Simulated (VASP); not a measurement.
Wanted: the native input for a VASP 6.6.1 run.

| Property | Result |
| --- | --- |
| Task | single point |
| Functional | PBE |
| Potentials or basis | VASP PAW PBE potentials, release 64 (Pb_d, Se) |
| Cutoff | 500 eV |
| k mesh | 8 × 8 × 6 |
| Occupations | gaussian, width 0.02 eV |
| Spin | no spin polarisation |
| Dipole correction | no |
| Further INCAR settings | ALGO = Normal; EDIFF = 1e-06; NBANDS = 28 |

The structure of PbSe lies in POSCAR:

```
PbSe
1.0
    4.3966433663      0.0000000000      0.0000000000
    0.0000000000      4.3966433663      0.0000000000
    0.0000000000      0.0000000000      6.2177927439
Pb Se
2 2
Direct
    0.0000000000      0.0000000000      0.0000000000
    0.5000000000      0.5000000000      0.5000000000
    0.5000000000      0.5000000000      0.0000000000
    0.0000000000      1.0000000000      0.5000000000
```

These files were run (other wordings do the same):

INCAR

```
PREC     = Accurate       # precision mode
ENCUT    = 500            # plane-wave cutoff, eV
EDIFF    = 1E-6           # SCF threshold, eV
ISMEAR   = 0              # smearing method
SIGMA    = 0.02           # smearing width, eV
LREAL    = False          # projectors in reciprocal space
LASPH    = True           # aspherical terms in the spheres
NELM     = 120            # most SCF steps
ALGO     = Normal         # electronic algorithm
ISIF     = 2              # what is computed and relaxed
LWAVE    = False          # write WAVECAR
LCHARG   = False          # write CHGCAR
GGA      = PE             # functional
NBANDS   = 28             # bands
GGA_COMPAT= False
```

KPOINTS

```
regular mesh
0
Gamma
  8 8 6
```

Potentials or basis: VASP PAW PBE potentials, release 64 (Pb_d, Se).

Run with:

```sh
$ cat potpaw_PBE.64/Pb_d/POTCAR potpaw_PBE.64/Se/POTCAR > POTCAR
$ mpirun -np 1 vasp_std > vasp.out
```

Results of the run:

```yaml
Pressure: 0.0 GPa
Band_gap_on_the_k_mesh: 0.44 eV
```

Caveat: spin-orbit coupling is left out, which moves the levels of the heavy elements.

Wall time 2.7 min on 1 thread of Intel(R) Xeon(R) Processor (Emerald Rapids), on a shared host, peak memory 0.32 GiB.
